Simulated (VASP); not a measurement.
# Au (Fm-3m) in VASP: single point with PBE

Aim: the single point of Au with PBE.

Program: VASP 6.6.1. These are calculated values, not measurements. Logs are shortened: lines on timing, memory, paths and dates and some standing lists are left out, and cuts for length are marked.

## (1) The cell of the first run

It takes space group Fm-3m (No. 225, cubic). The conventional cell has a = 4.158 Å, b = 4.158 Å, c = 4.158 Å, α = 90.00°, β = 90.00°, γ = 90.00°. Within 3.9 Å of Au (site symmetry m-3m) lie 12 Au at 2.94 Å.

## (2) Single point, PBE

INCAR reads:

```
PREC = Accurate
ENCUT = 500
EDIFF = 1E-6
ISMEAR = 1
SIGMA = 0.1
LREAL = False
LASPH = True
NELM = 120
ALGO = Normal
ISIF = 2
LWAVE = False
LCHARG = False
GGA = PE
NBANDS = 12
GGA_COMPAT = False
```

KPOINTS reads:

```
regular mesh
0
Gamma
  20 20 20
```

POSCAR reads:

```
Au
1.0
    0.0000000000      2.0790000000      2.0790000000
    2.0790000000      0.0000000000      2.0790000000
    2.0790000000      2.0790000000      0.0000000000
Au
1
Direct
    0.0000000000      0.0000000000      0.0000000000
```

Potentials or basis: VASP PAW PBE potentials, release 64 (Au).

Run with:

```sh
cat potpaw_PBE.64/Au/POTCAR > POTCAR
mpirun -np 1 vasp_std > vasp.out
```

OUTCAR:

```text
PREC = Accurate
   ENCUT = 500
   EDIFF = 1E-6
   ISMEAR = 1
   LREAL = False
   LASPH = True
   NELM = 120
   ISIF = 2
   GGA = PE

 ion  position               nearest neighbor table
   1  0.000  0.000  0.000-

  LATTYP: Found a face centered cubic cell.
 ALAT       =     4.1580000000

  Lattice vectors:

 A1 = (   0.0000000000,   2.0790000000,   2.0790000000)
 A2 = (   2.0790000000,   0.0000000000,   2.0790000000)
 A3 = (   2.0790000000,   2.0790000000,   0.0000000000)

Analysis of symmetry for initial positions (statically):
=====================================================================
 Subroutine PRICEL returns:
 Original cell was already a primitive cell.

 Routine SETGRP: Setting up the symmetry group for a
 face centered cubic supercell.

 Subroutine GETGRP returns: Found 48 space group operations
 (whereof 48 operations were pure point group operations)
 out of a pool of 48 trial point group operations.

The static configuration has the point symmetry O_h .

Analysis of symmetry for dynamics (positions and initial velocities):
=====================================================================
 Subroutine PRICEL returns:
 Original cell was already a primitive cell.

 Routine SETGRP: Setting up the symmetry group for a
 face centered cubic supercell.

 Subroutine GETGRP returns: Found 48 space group operations
 (whereof 48 operations were pure point group operations)
 out of a pool of 48 trial point group operations.

The dynamic configuration has the point symmetry O_h .

 Subroutine INISYM returns: Found 48 space group operations
 (whereof 48 operations are pure point group operations),
 and found     1 'primitive' translations

----------------------------------------------------------------------------------------

                                     Primitive cell

  volume of cell :      17.9719

  direct lattice vectors                    reciprocal lattice vectors
     0.000000000  2.079000000  2.079000000    -0.240500241  0.240500241  0.240500241
     2.079000000  0.000000000  2.079000000     0.240500241 -0.240500241  0.240500241
     2.079000000  2.079000000  0.000000000     0.240500241  0.240500241 -0.240500241

  length of vectors
     2.940149996  2.940149996  2.940149996     0.416558636  0.416558636  0.416558636

  position of ions in fractional coordinates (direct lattice)
     0.000000000  0.000000000  0.000000000

  ion indices of the primitive-cell ions
   primitive index   ion index
                 1           1

----------------------------------------------------------------------------------------

 KPOINTS: regular mesh

Automatic generation of k-mesh.
 Grid dimensions read from file:
 generate k-points for:   20   20   20

 Generating k-lattice:

  Cartesian coordinates                     Fractional coordinates (reciprocal lattice)
    -0.012025012  0.012025012  0.012025012     0.050000000  0.000000000  0.000000000
     0.012025012 -0.012025012  0.012025012     0.000000000  0.050000000  0.000000000
     0.012025012  0.012025012 -0.012025012     0.000000000  0.000000000  0.050000000

  Length of vectors
     0.020827932  0.020827932  0.020827932

  Shift w.r.t. Gamma in fractional coordinates (k-lattice)
     0.000000000  0.000000000  0.000000000

 Subroutine IBZKPT returns following result:
 ===========================================

 Found    256 irreducible k-points:

 Following reciprocal coordinates:
            Coordinates               Weight
  0.000000  0.000000  0.000000      1.000000
  0.050000  0.000000  0.000000      8.000000
  0.100000  0.000000  0.000000      8.000000
  0.150000  0.000000  0.000000      8.000000
  0.200000  0.000000  0.000000      8.000000
  0.250000  0.000000  0.000000      8.000000
[... 16 lines left out ...]
 -0.400000  0.050000  0.000000     24.000000
 -0.350000  0.050000  0.000000     24.000000
 [... further k-points ...]
   k-points           NKPTS =    256   k-points in BZ     NKDIM =    256   number of bands    NBANDS=     12
   number of dos      NEDOS =    301   number of ions     NIONS =      1
   total plane-waves  NPLWV =  13824
   dimension x,y,z NGX =    24 NGY =   24 NGZ =   24
   dimension x,y,z NGXF=    48 NGYF=   48 NGZF=   48
   ions per type =               1
   NGX,Y,Z   is equivalent  to a cutoff of  13.57, 13.57, 13.57 a.u.
   NGXF,Y,Z  is equivalent  to a cutoff of  27.14, 27.14, 27.14 a.u.
 SYSTEM =  unknown system
   PREC   = accura    normal or accurate (medium, high low for compatibility)
   ISTART =      0    job   : 0-new  1-cont  2-samecut
   ICHARG =      2    charge: 1-file 2-atom 10-const
   ISPIN  =      1    spin polarized calculation?
   LNONCOLLINEAR =      F non collinear calculations
   LSORBIT =      F    spin-orbit coupling
   LASPH  =      T    aspherical Exc in radial PAW
   ENCUT  =  500.0 eV  36.75 Ry    6.06 a.u.   5.36  5.36  5.36*2*pi/ulx,y,z
   NELM   =    120;   NELMIN=  2; NELMDL= -5     # of ELM steps
   EDIFF  = 0.1E-05   stopping-criterion for ELM
   LREAL  =      F    real-space projection
   EDIFFG = 0.1E-04   stopping-criterion for IOM
   NSW    =      0    number of steps for IOM
   IBRION =     -1    ionic relax: 0-MD 1-quasi-New 2-CG
   NFREE  =      0    steps in history (QN), initial steepest desc. (CG)
   ISIF   =      2    stress and relaxation
   ISYM   =      2    0-nonsym 1-usesym 2-fastsym
   POTIM  = 0.5000    time-step for ionic-motion
   TEBEG  =    0.0;   TEEND  =   0.0 temperature during run
   PSTRESS=    0.0 pullay stress
   NELECT =      11.0000    total number of electrons
   NUPDOWN=      -1.0000    fix difference up-down
   EMIN   =  10.00;   EMAX   =-10.00  energy-range for DOS
   EFERMI =   0.00;   METHOD = LEGACY
   ISMEAR =     1;   SIGMA  =   0.10  broadening in eV -4-tet -1-fermi 0-gaus
   EFERMI_NEDOS =   21; number of points for ismear=-14 and -15
   IALGO  =     38    algorithm
   IMIX   =      4    mixing-type and parameters
     AMIX     =   0.40;   BMIX     =  1.00
     AMIX_MAG =   1.60;   BMIX_MAG =  1.00
  volume/ion in A,a.u.               =      17.97       121.28
  Fermi-wavevector in a.u.,A,eV,Ry     =   1.389978  2.626677 26.286982  1.932039
  Thomas-Fermi vector in A             =   2.513957
   LORBIT       =      0    0 simple, 1 ext, 2 COOP (PROOUT), +10 PAW based schemes
   GGA     = PE    functional components
   LHFCALC =     F    Hartree Fock is set to
   AEXX    =    0.0000 exact exchange contribution
   IVDW    =     0    specifies the selected vdW correction
   LEPSILON=     F    determine dielectric tensor
   LRPA    =     F    only Hartree local field effects (RPA)
 non-spin polarized calculation
 Methfessel and Paxton  Order N= 1 SIGMA  =   0.10
  energy-cutoff  :      500.00
  volume of cell :       17.97
 maximum number of plane-waves:       471
 NGX is ok and might be reduce to    24

 number of electron      11.0000001 magnetization

 Free energy of the ion-electron system (eV)
  ---------------------------------------------------
  ext. energy  EPLUGINS =         0.00000000
  ---------------------------------------------------
  free energy    TOTEN  =        -3.22169867 eV

  energy without entropy =       -3.22156210  energy(sigma->0) =       -3.22165315

 E-fermi :   8.5681     XC(G=0): -12.4001

 val. band max:        8.5589592921   @ k =   0.5000   0.1500   0.0500
 cond. band min:       8.6525659873   @ k =   0.5000   0.3000   0.1000
 fundamental gap:      0.0936066952
 Fermi energy:         8.5681289159

 k-point     1 :       0.0000    0.0000    0.0000
  band No.  band energies     occupation
      1      -0.6932      2.00000
      2       4.1971      2.00000
      3       4.1971      2.00000
      4       4.1971      2.00000
      5       5.5754      2.00000
      6       5.5754      2.00000
      7      23.1947      0.00000
      8      26.8879      0.00000
      9      26.8879      0.00000
     10      26.8879      0.00000
     11      31.6270      0.00000
     12      35.7073      0.00000

 k-point     2 :       0.0500    0.0000    0.0000
  band No.  band energies     occupation
      1      -0.6098      2.00000
      2       4.1712      2.00000
      3       4.2252      2.00000
      4       4.2252      2.00000
      5       5.5630      2.00000
      6       5.5630      2.00000
      7      23.2865      0.00000
      8      26.2930      0.00000
      9      26.9787      0.00000
     10      26.9787      0.00000
     11      32.1119      0.00000
     12      34.6035      0.00000

 k-point     3 :       0.1000    0.0000    0.0000
  band No.  band energies     occupation
      1      -0.3646      2.00000
      2       4.1031      2.00000
      3       4.3007      2.00000
      4       4.3007      2.00000
      5       5.5352      2.00000
      6       5.5352      2.00000
      7      23.4930      0.00000
      8      25.0154      0.00000
      9      27.2354      0.00000
     10      27.2354      0.00000
     11      32.0135      0.00000
     12      34.1240      0.00000

 k-point     4 :       0.1500    0.0000    0.0000
  band No.  band energies     occupation
      1       0.0245      2.00000
      2       4.0234      2.00000
      3       4.3947      2.00000
      4       4.3947      2.00000
      5       5.5233      2.00000
      6       5.5233      2.00000
      7      23.0209      0.00000
      8      24.1877      0.00000
      9      27.6022      0.00000
     10      27.6022      0.00000
     11      30.7964      0.00000
     12      32.9140      0.00000

 k-point     5 :       0.2000    0.0000    0.0000
  band No.  band energies     occupation
      1       0.5174      2.00000
      2       3.9883      2.00000
      3       4.4584      2.00000
      4       4.4584      2.00000
      5       5.5770      2.00000
      6       5.5770      2.00000
      7      21.3359      0.00000
      8      24.2770      0.00000
      9      27.9395      0.00000
     10      27.9395      0.00000
     11      29.9859      0.00000
     12      31.8177      0.00000
[... 228 lines left out ...]
      1       1.8326      2.00000
      2       4.1285      2.00000
      3       4.2153      2.00000
      4       6.3019      2.00000
      5       6.6725      2.00000
      6       8.2286      2.00002
      7      11.4997      0.00000
      8      22.7017      0.00000
      9      25.0306      0.00000
     10      25.1471      0.00000
     11      32.7692      0.00000
     12      32.8770      0.00000

 k-point    22 :      -0.4500    0.0500    0.0000
  band No.  band energies     occupation
      1       1.8331      2.00000
      2       4.1407      2.00000
      3       4.2150      2.00000
      4       6.3044      2.00000
      5       6.5980      2.00000
      6       8.0360      2.00000
      7      11.7778      0.00000
      8      22.7223      0.00000
      9      24.8691      0.00000
     10      25.4310      0.00000
     11      32.6866      0.00000
     12      32.7920      0.00000

 k-point    23 :      -0.4000    0.0500    0.0000
  band No.  band energies     occupation
      1       1.8263      2.00000
      2       4.1882      2.00000
      3       4.2505      2.00000
      4       5.9859      2.00000
      5       6.4203      2.00000
      6       7.2346      2.00000
      7      13.1818      0.00000
      8      22.8948      0.00000
      9      24.9983      0.00000
     10      26.0216      0.00000
     11      32.1675      0.00000
     12      32.5636      0.00000

 k-point    24 :      -0.3500    0.0500    0.0000
  band No.  band energies     occupation
      1       1.7767      2.00000
      2       4.2615      2.00000
      3       4.3167      2.00000
      4       5.2869      2.00000
      5       6.1691      2.00000
      6       6.6847      2.00000
      7      14.9517      0.00000
      8      23.2021      0.00000
      9      25.3757      0.00000
     10      26.8881      0.00000
     11      31.3177      0.00000
     12      32.0863      0.00000

 [... further k-points ...]

------------------------ aborting loop because EDIFF is reached ----------------------------------------

  FORCE on cell =-STRESS in cart. coord.  units (eV):
  Direction    XX          YY          ZZ          XY          YZ          ZX
  --------------------------------------------------------------------------------------
  -------------------------------------------------------------------------------------
  Total       -0.0245506     -0.0245506     -0.0245506     -0.0000000     -0.0000000      0.0000000
  in kB       -2.1886627     -2.1886627     -2.1886627     -0.0000000     -0.0000000      0.0000000
  external PRESSURE =      -2.1886627 kB  Pullay stress =       0.0000000 kB

 VOLUME and BASIS-vectors are now :
 -----------------------------------------------------------------------------
  energy-cutoff  :      500.00
  volume of cell :       17.97
      direct lattice vectors                 reciprocal lattice vectors
     0.000000000  2.079000000  2.079000000    -0.240500241  0.240500241  0.240500241
     2.079000000  0.000000000  2.079000000     0.240500241 -0.240500241  0.240500241
     2.079000000  2.079000000  0.000000000     0.240500241  0.240500241 -0.240500241

 POSITION                                       TOTAL-FORCE (eV/Angst)
 -----------------------------------------------------------------------------------
      0.00000      0.00000      0.00000         0.000000      0.000000      0.000000
 -----------------------------------------------------------------------------------
    total drift:                               -0.000000      0.000000      0.000000

  FREE ENERGIE OF THE ION-ELECTRON SYSTEM (eV)
  ---------------------------------------------------
  free  energy   TOTEN  =        -3.2216986715 eV

  energy  without entropy=       -3.2215621010  energy(sigma->0) =       -3.22165315
```

Run time: 26 s. Hardware: 1 thread of Intel Xeon 8481C, shared host; peak memory 0.18 GiB.

What came out:

```
Free energy            : -3.2217 eV
Pressure               : -0.2 GPa
Band gap on the k mesh : zero (an odd number of electrons rules out a gap without spin polarisation)
```

Caveat: spin-orbit coupling is left out, which moves the levels of the heavy elements.

The gap in the log of VASP goes by the Fermi energy; the results here count the filled bands.